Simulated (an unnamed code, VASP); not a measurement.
**SiC in VASP and in the unnamed code**

INCAR

```
SYSTEM = SiC
PREC = Accurate ; ENCUT = 600
EDIFF = 1E-7 ; ISMEAR = 0
SIGMA = 0.02 ; LREAL = .False.
LASPH = .True. ; NELM = 120
ALGO = Normal ; ISIF = 3
LWAVE = .False. ; LCHARG = .False.
GGA = PE ; IVDW = 12
IBRION = 2 ; NSW = 100
EDIFFG = -0.002 ; GGA_COMPAT = .False.
NELMIN = 4
```

The input KPOINTS:

```
Automatic mesh
0
Gamma
  12 12 2
  0 0 0
```

Contents of POSCAR:

```
SiC
1.0
    3.0950000000      0.0000000000      0.0000000000
   -1.5475000000      2.6803486247      0.0000000000
    0.0000000000      0.0000000000     15.1700000000
Si C
6 6
Direct
    0.0000000000      0.0000000000      0.1250000000
    0.0000000000      0.0000000000      0.6250000000
    0.3333333333      0.6666666667      0.2917000000
    0.6666666667      0.3333333333      0.7917000000
    0.3333333333      0.6666666667      0.9583000000
    0.6666666667      0.3333333333      0.4583000000
    0.0000000000      0.0000000000      0.0000000000
    0.0000000000      0.0000000000      0.5000000000
    0.3333333333      0.6666666667      0.1667000000
    0.6666666667      0.3333333333      0.6667000000
    0.3333333333      0.6666666667      0.8333000000
    0.6666666667      0.3333333333      0.3333000000
```

Input for the unnamed code:

```yaml
crystal:
  lattice:
    - [3.095, 0.0, 0.0]
    - [-1.5475, 2.6803486247, 0.0]
    - [0.0, 0.0, 15.17]
  atoms:
    - { symbol: Si, position: [0.0, 0.0, 0.125] }
    - { symbol: Si, position: [0.0, 0.0, 0.625] }
    - { symbol: Si, position: [0.3333333333, 0.6666666667, 0.2917] }
    - { symbol: Si, position: [0.6666666667, 0.3333333333, 0.7917] }
    - { symbol: Si, position: [0.3333333333, 0.6666666667, 0.9583] }
    - { symbol: Si, position: [0.6666666667, 0.3333333333, 0.4583] }
    - { symbol: C, position: [0.0, 0.0, 0.0] }
    - { symbol: C, position: [0.0, 0.0, 0.5] }
    - { symbol: C, position: [0.3333333333, 0.6666666667, 0.1667] }
    - { symbol: C, position: [0.6666666667, 0.3333333333, 0.6667] }
    - { symbol: C, position: [0.3333333333, 0.6666666667, 0.8333] }
    - { symbol: C, position: [0.6666666667, 0.3333333333, 0.3333] }
basis:
  ecutwfc: 420
kpoints:
  mp_grid: { grid: [12, 12, 2] }
hamiltonian:
  xc: pbe
  dispersion: d3bj
  pseudopotentials: { kind: paw }
scf:
  occupations: { method: gaussian, width: 0.02 }
output:
  forces: true
  stress: true
  eigenvalues: true
relax:
  adjacent_minimum: "off"
  f_tol: 0.002
  max_steps: 80
  cell: { stress_tol: 0.02 }
```

Alike in both runs: task relaxation of cell and atoms; functional PBE; dispersion D3(BJ); k mesh 12 × 12 × 2; occupations gaussian, width 0.02 eV; no spin polarisation.

```csv
,VASP,unnamed code
version,VASP 6.6.1,unnamed code
potentials or method,"VASP PAW PBE potentials, release 64 (Si, C)","scalar-relativistic, plane waves, PAW"
plane-wave cutoff (eV),600,420
valence electrons in the cell,48,48
```

|  | VASP | unnamed code | unnamed code less VASP |
| --- | --- | --- | --- |
| gap on the k mesh at the Fermi level, each at its own relaxed structure (eV) | 2.02 | 2.03 | +0.002 |
| relaxed volume (Å³/atom) | 10.27 | 10.28 | +0.010 |
| relaxed length of the cell vector where the two differ most in proportion (Å) | 3.072 | 3.073 | +0.0010 |

Run times:

|  | VASP | unnamed code |
| --- | --- | --- |
| wall time | not given | 61 s |
| run on | 1 core | 2 threads |
| processor | virtual AMD Turin | Arm Neoverse V2 |
| launch command | `mpirun -np 1 vasp_std > vasp.out` | `dft run input.yaml --threads 2 --pin off --max-ram 5120MiB --backend cpu --events-out ev --progress --plain --runs-dir out` |

Each run was timed once on a host shared with other jobs, which can slow it. The unnamed code's time covers its whole relaxation, of 8 steps. The unnamed code was a development build.
